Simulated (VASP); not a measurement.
# Al4C in VASP: single point with PBEsol

Aim: the single point of Al4C with PBEsol.

All numbers are computed with VASP 6.6.1; they aren't measurements. Logs are shortened: lines on timing, memory, paths and dates and some standing lists are left out, and cuts for length are marked.

## (1) The cell of the first run

The cell holds a slab with vacuum, 5 atoms: a = 2.839 Å, b = 4.015 Å, c = 19.716 Å, α = 90.00°, β = 90.00°, γ = 90.00°.

## (2) Single point, PBEsol

INCAR reads:

```
SYSTEM = Al4C
PREC = Accurate
ENCUT = 520
EDIFF = 1E-6
ISMEAR = 0
SIGMA = 0.1
LREAL = .FALSE.
LASPH = .TRUE.
NELM = 120
ALGO = Normal
ISIF = 2
LWAVE = .FALSE.
LCHARG = .TRUE.
LDIPOL = .TRUE.
IDIPOL = 3
DIPOL = 0.5 0.5 0.352
GGA = PS
LELF = .TRUE.
LVHAR = .TRUE.
LVACPOTAV = .TRUE.
NBANDS = 16
GGA_COMPAT = .FALSE.
NELMDL = -8
```

KPOINTS reads:

```
regular mesh
0
G
  9 7 1
  0 0 0
```

POSCAR reads:

```
Al4C
1.0
    2.8390753325      0.0000000000      0.0000000000
    0.0000000000      4.0150588398      0.0000000000
    0.0000000000      0.0000000000     19.7163007654
Al C
4 1
Direct
    0.5000000000      0.5000000000      0.2028778140
    0.0000000000      0.0000000000      0.2748759887
    0.5000000000      0.5000000000      0.3489712107
    0.0000000000      0.0000000000      0.4167262847
    0.0000000000      0.0000000000      0.5171508026
```

Potentials or basis: VASP PAW PBE potentials, release 64 (Al, C).

Command:

```sh
$ cat potpaw_PBE.64/Al/POTCAR potpaw_PBE.64/C/POTCAR > POTCAR
$ mpirun -np 1 vasp_std > vasp.out
```

OUTCAR:

```text
SYSTEM = Al4C
   PREC = Accurate
   ENCUT = 520
   EDIFF = 1E-6
   ISMEAR = 0
   LREAL = .FALSE.
   LASPH = .TRUE.
   NELM = 120
   ISIF = 2
   GGA = PS
   NELMDL = -8

 ion  position               nearest neighbor table
   1  0.500  0.500  0.203-   2 2.84   2 2.84   2 2.84   2 2.84   3 2.88
   2  0.000  0.000  0.275-   4 2.80   1 2.84   1 2.84   1 2.84   1 2.84   3 2.86   3 2.86   3 2.86
                             3 2.86
   3  0.500  0.500  0.349-   4 2.80   4 2.80   4 2.80   4 2.80   2 2.86   2 2.86   2 2.86   2 2.86
                             1 2.88
   4  0.000  0.000  0.417-   5 1.98   2 2.80   3 2.80   3 2.80   3 2.80   3 2.80
   5  0.000  0.000  0.517-   4 1.98

  LATTYP: Found a simple orthorhombic cell.
 ALAT       =     2.8390753325
 B/A-ratio  =     1.4142135624
 C/A-ratio  =     6.9446205036

  Lattice vectors:

 A1 = (   2.8390753325,   0.0000000000,   0.0000000000)
 A2 = (   0.0000000000,   4.0150588398,   0.0000000000)
 A3 = (   0.0000000000,   0.0000000000,  19.7163007654)

Analysis of symmetry for initial positions (statically):
=====================================================================
 Subroutine PRICEL returns:
 Original cell was already a primitive cell.

 Routine SETGRP: Setting up the symmetry group for a
 simple orthorhombic supercell.

 Subroutine GETGRP returns: Found  4 space group operations
 (whereof  4 operations were pure point group operations)
 out of a pool of  8 trial point group operations.

The static configuration has the point symmetry C_2v.

Analysis of symmetry for dynamics (positions and initial velocities):
=====================================================================
 Subroutine PRICEL returns:
 Original cell was already a primitive cell.

 Routine SETGRP: Setting up the symmetry group for a
 simple orthorhombic supercell.

 Subroutine GETGRP returns: Found  4 space group operations
 (whereof  4 operations were pure point group operations)
 out of a pool of  8 trial point group operations.

The dynamic configuration has the point symmetry C_2v.

 Subroutine INISYM returns: Found  4 space group operations
 (whereof  4 operations are pure point group operations),
 and found     1 'primitive' translations

----------------------------------------------------------------------------------------

                                     Primitive cell

  volume of cell :     224.7472

  direct lattice vectors                    reciprocal lattice vectors
     2.839075333  0.000000000  0.000000000     0.352227357  0.000000000  0.000000000
     0.000000000  4.015058840  0.000000000     0.000000000  0.249062352  0.000000000
     0.000000000  0.000000000 19.716300765     0.000000000  0.000000000  0.050719454

  length of vectors
     2.839075333  4.015058840 19.716300765     0.352227357  0.249062352  0.050719454

  position of ions in fractional coordinates (direct lattice)
     0.500000000  0.500000000  0.202877814
     0.000000000  0.000000000  0.274875989
     0.500000000  0.500000000  0.348971211
     0.000000000  0.000000000  0.416726285
     0.000000000  0.000000000  0.517150803

  ion indices of the primitive-cell ions
   primitive index   ion index
                 1           1
                 2           2
                 3           3
                 4           4
                 5           5

----------------------------------------------------------------------------------------

 KPOINTS: regular mesh

Automatic generation of k-mesh.
 Grid dimensions read from file:
 generate k-points for:    9    7    1

 Generating k-lattice:

  Cartesian coordinates                     Fractional coordinates (reciprocal lattice)
     0.039136373  0.000000000  0.000000000     0.111111111  0.000000000  0.000000000
     0.000000000  0.035580336  0.000000000     0.000000000  0.142857143  0.000000000
     0.000000000  0.000000000  0.050719454     0.000000000  0.000000000  1.000000000

  Length of vectors
     0.039136373  0.035580336  0.050719454

  Shift w.r.t. Gamma in fractional coordinates (k-lattice)
     0.000000000  0.000000000  0.000000000

 Subroutine IBZKPT returns following result:
 ===========================================

 Found     20 irreducible k-points:

 Following reciprocal coordinates:
            Coordinates               Weight
  0.000000  0.000000  0.000000      1.000000
  0.111111  0.000000  0.000000      2.000000
  0.222222  0.000000  0.000000      2.000000
  0.333333  0.000000  0.000000      2.000000
  0.444444  0.000000  0.000000      2.000000
  0.000000  0.142857  0.000000      2.000000
[... 12 lines left out ...]
  0.333333  0.428571  0.000000      4.000000
  0.444444  0.428571  0.000000      4.000000
   k-points           NKPTS =     20   k-points in BZ     NKDIM =     20   number of bands    NBANDS=     16
   number of dos      NEDOS =    301   number of ions     NIONS =      5
   total plane-waves  NPLWV = 108000
   dimension x,y,z NGX =    24 NGY =   30 NGZ =  150
   dimension x,y,z NGXF=    48 NGYF=   60 NGZF=  300
   ions per type =               4   1
   NGX,Y,Z   is equivalent  to a cutoff of  14.05, 12.42, 12.65 a.u.
   NGXF,Y,Z  is equivalent  to a cutoff of  28.11, 24.84, 25.30 a.u.
 SYSTEM =  Al4C
   PREC   = accura    normal or accurate (medium, high low for compatibility)
   ISTART =      0    job   : 0-new  1-cont  2-samecut
   ICHARG =      2    charge: 1-file 2-atom 10-const
   ISPIN  =      1    spin polarized calculation?
   LNONCOLLINEAR =      F non collinear calculations
   LSORBIT =      F    spin-orbit coupling
   LASPH  =      T    aspherical Exc in radial PAW
   ENCUT  =  520.0 eV  38.22 Ry    6.18 a.u.   5.28  7.47 36.66*2*pi/ulx,y,z
   NELM   =    120;   NELMIN=  2; NELMDL= -8     # of ELM steps
   EDIFF  = 0.1E-05   stopping-criterion for ELM
   LREAL  =      F    real-space projection
   EDIFFG = 0.1E-04   stopping-criterion for IOM
   NSW    =      0    number of steps for IOM
   IBRION =     -1    ionic relax: 0-MD 1-quasi-New 2-CG
   NFREE  =      0    steps in history (QN), initial steepest desc. (CG)
   ISIF   =      2    stress and relaxation
   ISYM   =      2    0-nonsym 1-usesym 2-fastsym
   POTIM  = 0.5000    time-step for ionic-motion
   TEBEG  =    0.0;   TEEND  =   0.0 temperature during run
   PSTRESS=    0.0 pullay stress
   NELECT =      16.0000    total number of electrons
   NUPDOWN=      -1.0000    fix difference up-down
   EMIN   =  10.00;   EMAX   =-10.00  energy-range for DOS
   EFERMI =   0.00;   METHOD = LEGACY
   ISMEAR =     0;   SIGMA  =   0.10  broadening in eV -4-tet -1-fermi 0-gaus
   EFERMI_NEDOS =   21; number of points for ismear=-14 and -15
   IALGO  =     38    algorithm
   IMIX   =      4    mixing-type and parameters
     AMIX     =   0.40;   BMIX     =  1.00
     AMIX_MAG =   1.60;   BMIX_MAG =  1.00
  volume/ion in A,a.u.               =      44.95       303.33
  Fermi-wavevector in a.u.,A,eV,Ry     =   0.678500  1.282180  6.263615  0.460363
  Thomas-Fermi vector in A             =   1.756422
   LORBIT       =      0    0 simple, 1 ext, 2 COOP (PROOUT), +10 PAW based schemes
   GGA     = PS    functional components
   LHFCALC =     F    Hartree Fock is set to
   AEXX    =    0.0000 exact exchange contribution
   IVDW    =     0    specifies the selected vdW correction
   LEPSILON=     F    determine dielectric tensor
   LRPA    =     F    only Hartree local field effects (RPA)
 non-spin polarized calculation
 Gauss-broadening in eV      SIGMA  =   0.10
  energy-cutoff  :      520.00
  volume of cell :      224.75
 maximum number of plane-waves:      6077
 NGX is ok and might be reduce to    24
   NGX = 11   NGY = 15   NGZ = 73

 number of electron      16.0000000 magnetization

 dipolmoment           0.000000      0.000000      0.196905 electrons x Angstroem

 Free energy of the ion-electron system (eV)
  ---------------------------------------------------
  ext. energy  EPLUGINS =         0.00000000
  ---------------------------------------------------
  free energy    TOTEN  =       -18.83431362 eV

  energy without entropy =      -18.81712665  energy(sigma->0) =      -18.82572013

 E-fermi :  -1.1860     XC(G=0):  -4.5965

 val. band max:       -1.2107482549   @ k =   0.4444   0.4286   0.0000
 cond. band min:      -1.1731358002   @ k =   0.2222   0.2857   0.0000
 fundamental gap:      0.0376124547
 Fermi energy:        -1.1860222722

 k-point     1 :       0.0000    0.0000    0.0000
  band No.  band energies     occupation
      1     -11.6750      2.00000
      2     -10.7927      2.00000
      3      -8.6159      2.00000
      4      -5.1718      2.00000
      5      -3.2711      2.00000
      6      -2.6362      2.00000
[... 8 lines left out ...]
     15       3.7128      0.00000
     16       4.5210      0.00000

 k-point     2 :       0.1111    0.0000    0.0000
  band No.  band energies     occupation
      1     -11.4690      2.00000
      2     -10.6263      2.00000
      3      -8.4073      2.00000
      4      -4.9670      2.00000
      5      -3.0657      2.00000
      6      -2.4802      2.00000
[... 8 lines left out ...]
     15       3.2586      0.00000
     16       4.1843      0.00000

 k-point     3 :       0.2222    0.0000    0.0000
  band No.  band energies     occupation
      1     -10.8823      2.00000
      2     -10.1277      2.00000
      3      -7.7841      2.00000
      4      -4.3666      2.00000
      5      -2.4506      2.00000
      6      -2.0728      2.00000
[... 8 lines left out ...]
     15       3.5527      0.00000
     16       3.8415      0.00000

 k-point     4 :       0.3333    0.0000    0.0000
  band No.  band energies     occupation
      1     -10.0865      2.00000
      2      -9.2435      2.00000
      3      -6.7596      2.00000
      4      -3.6637      2.00000
      5      -3.4810      2.00000
      6      -2.1083      2.00000
[... 8 lines left out ...]
     15       3.1937      0.00000
     16       4.2405      0.00000

 k-point     5 :       0.4444    0.0000    0.0000
  band No.  band energies     occupation
      1      -9.4968      2.00000
      2      -7.8402      2.00000
      3      -5.9648      2.00000
      4      -5.3521      2.00000
      5      -3.8209      2.00000
      6      -2.5079      2.00000
[... 8 lines left out ...]
     15       2.5702      0.00000
     16       3.4578      0.00000

 k-point     6 :       0.0000    0.1429    0.0000
  band No.  band energies     occupation
      1     -11.5270      2.00000
      2     -10.7073      2.00000
      3      -8.4598      2.00000
      4      -5.0793      2.00000
      5      -4.8967      2.00000
      6      -2.6341      2.00000
[... 8 lines left out ...]
     15       3.9383      0.00000
     16       5.1512      0.00000
[... 191 lines left out ...]
 k-point    17 :       0.1111    0.4286    0.0000
  band No.  band energies     occupation
      1     -10.7570      2.00000
      2      -9.4663      2.00000
      3      -8.2665      2.00000
      4      -6.9312      2.00000
      5      -5.7266      2.00000
      6      -3.6447      2.00000
[... 8 lines left out ...]
     15       4.8380      0.00000
     16       5.7154      0.00000

 k-point    18 :       0.2222    0.4286    0.0000
  band No.  band energies     occupation
      1     -10.3452      2.00000
      2      -8.8246      2.00000
      3      -7.6188      2.00000
      4      -6.2861      2.00000
      5      -5.1001      2.00000
      6      -3.0534      2.00000
[... 8 lines left out ...]
     15       3.5763      0.00000
     16       4.6912      0.00000

 k-point    19 :       0.3333    0.4286    0.0000
  band No.  band energies     occupation
      1      -9.7833      2.00000
      2      -7.7556      2.00000
      3      -6.5483      2.00000
      4      -5.2347      2.00000
      5      -4.0991      2.00000
      6      -2.3327      2.00000
[... 8 lines left out ...]
     15       2.7159      0.00000
     16       4.1019      0.00000

 k-point    20 :       0.4444    0.4286    0.0000
  band No.  band energies     occupation
      1      -9.3277      2.00000
      2      -6.2719      2.00000
      3      -5.1096      2.00000
      4      -4.3645      2.00000
      5      -3.8654      2.00000
      6      -3.2422      2.00000
[... 8 lines left out ...]
     15       1.9792      0.00000
     16       3.8110      0.00000

------------------------ aborting loop because EDIFF is reached ----------------------------------------

  FORCE on cell =-STRESS in cart. coord.  units (eV):
  Direction    XX          YY          ZZ          XY          YZ          ZX
  --------------------------------------------------------------------------------------
  -------------------------------------------------------------------------------------
  Total       -5.5413032     -0.3564718     -0.6420310      0.0000000      0.0000000      0.0000000
  in kB      -39.5028321     -2.5412154     -4.5769095      0.0000000      0.0000000      0.0000000
  external PRESSURE =     -15.5403190 kB  Pullay stress =       0.0000000 kB

 VOLUME and BASIS-vectors are now :
 -----------------------------------------------------------------------------
  energy-cutoff  :      520.00
  volume of cell :      224.75
      direct lattice vectors                 reciprocal lattice vectors
     2.839075333  0.000000000  0.000000000     0.352227357  0.000000000  0.000000000
     0.000000000  4.015058840  0.000000000     0.000000000  0.249062352  0.000000000
     0.000000000  0.000000000 19.716300765     0.000000000  0.000000000  0.050719454

 POSITION                                       TOTAL-FORCE (eV/Angst)
 -----------------------------------------------------------------------------------
      1.41954      2.00753      4.00000         0.000000      0.000000      0.375752
      0.00000      0.00000      5.41954         0.000000      0.000000     -0.232741
      1.41954      2.00753      6.88042         0.000000      0.000000     -0.183827
      0.00000      0.00000      8.21630         0.000000      0.000000      0.021269
      0.00000      0.00000     10.19630         0.000000      0.000000      0.019547
 -----------------------------------------------------------------------------------
    total drift:                               -0.000000      0.000000     -0.000019

  FREE ENERGIE OF THE ION-ELECTRON SYSTEM (eV)
  ---------------------------------------------------
  free  energy   TOTEN  =       -18.8343136214 eV

  energy  without entropy=      -18.8171266464  energy(sigma->0) =      -18.82572013

 vacuum level on the upper side and lower side of the slab         5.965         2.840
```

It took 2.3 min on 1 thread of Intel Xeon 8481C, shared host; peak memory 0.35 GiB.

Results:

```
Free energy            : -18.8343 eV
Largest force          : 0.376 eV/Å
Band gap on the k mesh : zero (bands 8 and 9 overlap by 0.76 eV)
```

Forces in eV/Å, atoms in the order of the input:
```
Al   0.000  0.000  0.376
Al   0.000  0.000 -0.233
Al   0.000  0.000 -0.184
Al   0.000  0.000  0.021
C    0.000  0.000  0.020
```

Levels at points of the mesh, in eV from the Fermi level:
```
           k point  band 5  band 6  band 7  band 8  band 9  band 10  band 11  band 12
(0.00, 0.00, 0.00)   -2.09   -1.45   -0.50   -0.25    0.54     0.87     2.35     2.80
```

Caveat: the PAW data sets were made with another functional, which shifts forces and pressure a little.

The gap in the log of VASP goes by the Fermi energy; the results here count the filled bands.